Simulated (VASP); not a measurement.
Set up this calculation in VASP 6.6.1, as the native input.

```yaml
Task: single point
Functional: PBE
Potentials_or_basis: VASP PAW PBE potentials, release 64 (In_d, O_h, C_h)
Cutoff: 1000 eV
k_mesh: 1 × 1 × 1
Occupations: fermi-dirac, width 0.01 eV
Spin: no spin polarisation
Dipole_correction: no
Further_INCAR_settings: LREAL = Auto; ALGO = Normal; EDIFF = 1e-06; NBANDS = 204
```

The structure of In16CO24 (a cell with a defect) lies in POSCAR:

```
In16CO24
1.0
   -5.1442825100      5.1442825100      5.1442825100
    5.1442825100     -5.1442825100      5.1442825100
    5.1442825100      5.1442825100     -5.1442825100
In O C
16 24 1
Direct
    0.2819183233      0.5385465310      0.7512890267
    0.7217984224      0.4674533320      0.2547649740
    0.0103706396      0.5009978544      0.0044379367
    0.0050810779      0.0067239698      0.5080999138
    0.7550676878      0.2859127579      0.5433559480
    0.2289608896      0.7030354560      0.4543736654
    0.8090587933      0.0591439135      0.7780315316
    0.2175776695      0.9590697032      0.2517714565
    0.5374151778      0.7478405380      0.2770225969
    0.7690860664      0.8028266317      0.0615872086
    0.5109894324      0.0021537503      0.0231566792
    0.4619254474      0.4414535935      0.4473545136
    0.2565664886      0.2106126555      0.9635311611
    0.4634270173      0.2095465204      0.7180488227
    0.9742655055      0.2561458274      0.2365549516
    0.0051171373      0.7468361220      0.7889976867
    0.5007267768      0.7172643596      0.5069473721
    0.7569898217      0.5384651785      0.5345924324
    0.5146829504      0.2274068342      0.9732489400
    0.7804543184      0.7316705474      0.2763927714
    0.2283789815      0.4471993899      0.4723519743
    0.2664965420     -0.0090457707      0.0391503576
    0.4569921064      0.4590196000      0.2146029107
    0.9441133901      0.7157529729      0.9964780297
    0.7415329529      0.2388324315      0.2926358529
    0.9613994742      0.5003404255      0.2316764287
    0.2271518910      0.9493082836      0.5080616189
    0.0600752388      0.2783300678      0.0196821422
    0.0427392935      0.5093766711      0.7659971031
    0.7535713664      1.0188806680      1.0141694182
    0.2768954654      0.7351762841      0.2293493792
    1.0036129412      0.9602117478      0.7319321971
    0.7386461557      0.2725902975      0.7819626920
    0.3591407541      0.7976770312      0.7372059160
    0.2575456339      0.2859392922      0.7427405071
    0.4941961284      0.7447253320      0.0284700538
    0.0309957705      0.0520086133      0.2925449753
    0.7617951565      0.0318476872      0.4999089756
    0.6014912661      0.6784234717      0.7446698335
    0.4642438465      0.2181187557      0.4722781059
    0.5984924028      0.7935086170      0.6880886680
```

These files were run (other wordings do the same):

INCAR

```
SYSTEM = In16CO24
PREC     = Accurate       ! precision mode
ENCUT    = 1000           ! plane-wave cutoff, eV
EDIFF    = 1E-6           ! SCF threshold, eV
ISMEAR   = -1             ! smearing method
SIGMA    = 0.01           ! smearing width, eV
LREAL    = Auto         
LASPH    = .True.         ! aspherical terms in the spheres
NELM     = 120            ! most SCF steps
ALGO     = Normal         ! electronic algorithm
ISIF     = 2              ! what is computed and relaxed
LWAVE    = .False.        ! write WAVECAR
LCHARG   = .True.         ! write CHGCAR
GGA      = PE             ! functional
LELF     = .True.         ! ELF
LVHAR    = .True.       
NBANDS   = 204            ! bands
GGA_COMPAT= .False.
```

KPOINTS

```
regular mesh
0
Gamma
  1 1 1
  0 0 0
```

Potentials or basis: VASP PAW PBE potentials, release 64 (In_d, O_h, C_h).

The run is started by

```bash
$ cat potpaw_PBE.64/In_d/POTCAR potpaw_PBE.64/O_h/POTCAR potpaw_PBE.64/C_h/POTCAR > POTCAR
$ mpirun -np 1 vasp_gam > vasp.out
```

It gave:

```yaml
Pressure: 8.4 GPa
Largest_force: 0.964 eV/Å
Band_gap_on_the_k_mesh: 2.16 eV
```

Caveat: the k points lie up to 0.86 Å⁻¹ apart; spin-orbit coupling is left out, which moves the levels of the heavy elements.

Wall time 32 min on 1 thread of AMD EPYC 7R43 64-Core Processor (Zen 3), with other jobs on the host, peak memory 1.6 GiB.
